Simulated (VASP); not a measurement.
Input of a VASP 6.6.1 run:

INCAR

```
SYSTEM = Ga2Sb2CO
ALGO = Normal
DIPOL = 0.5 0.5 0.361
EDIFF = 1E-6
ENCUT = 520
GGA = PE
IDIPOL = 3
ISIF = 2
ISMEAR = 0
IVDW = 12
LASPH = .TRUE.
LCHARG = .TRUE.
LDIPOL = .TRUE.
LELF = .TRUE.
LREAL = .FALSE.
LVACPOTAV = .TRUE.
LVHAR = .TRUE.
LWAVE = .FALSE.
NBANDS = 32
NELM = 60
PREC = Accurate
SIGMA = 0.1
```

File KPOINTS:

```
k-points
0
G
  6 6 1
  0 0 0
```

The input POSCAR:

```
Ga2Sb2CO
1.0
    4.3343814621      0.0000000000      0.0000000000
   -2.1671907311      3.7536844559      0.0000000000
    0.0000000000      0.0000000000     23.3197422777
Sb Ga O C
2 2 1 1
Direct
    0.0000000000      0.0000000000      0.1715284823
    0.3333333333      0.6666666667      0.3301590654
    0.3333333333      0.6666666667      0.2094685204
    0.6666666667      0.3333333333      0.3632005095
    0.8888888889      1.2222222222      0.5218643557
    0.8888888889      1.2222222222      0.5711787943
```

Potentials or basis: VASP PAW PBE potentials, release 64 (Sb, Ga_d, O, C).

Launch:

```bash
$ cat potpaw_PBE.64/Sb/POTCAR potpaw_PBE.64/Ga_d/POTCAR potpaw_PBE.64/O/POTCAR potpaw_PBE.64/C/POTCAR > POTCAR
$ mpirun -np 1 vasp_std > vasp.out
```

(1) Estimate the band gap on the k mesh.

(2) Estimate the dispersion energy per atom.

(3) Estimate the largest force.

Answers

(1) 0.05 eV (least direct gap 0.13 eV).

(2) -0.162 eV.

(3) 0.714 eV/Å.

Caveat: spin-orbit coupling is left out, which moves the levels of the heavy elements.

The PBE+D3(BJ) single point behind this (6 atoms in its input) needed 6 min of wall time on one MPI rank of Intel Xeon Platinum 8175M (Skylake/Cascade Lake). The host was shared with other jobs, which can slow a run.
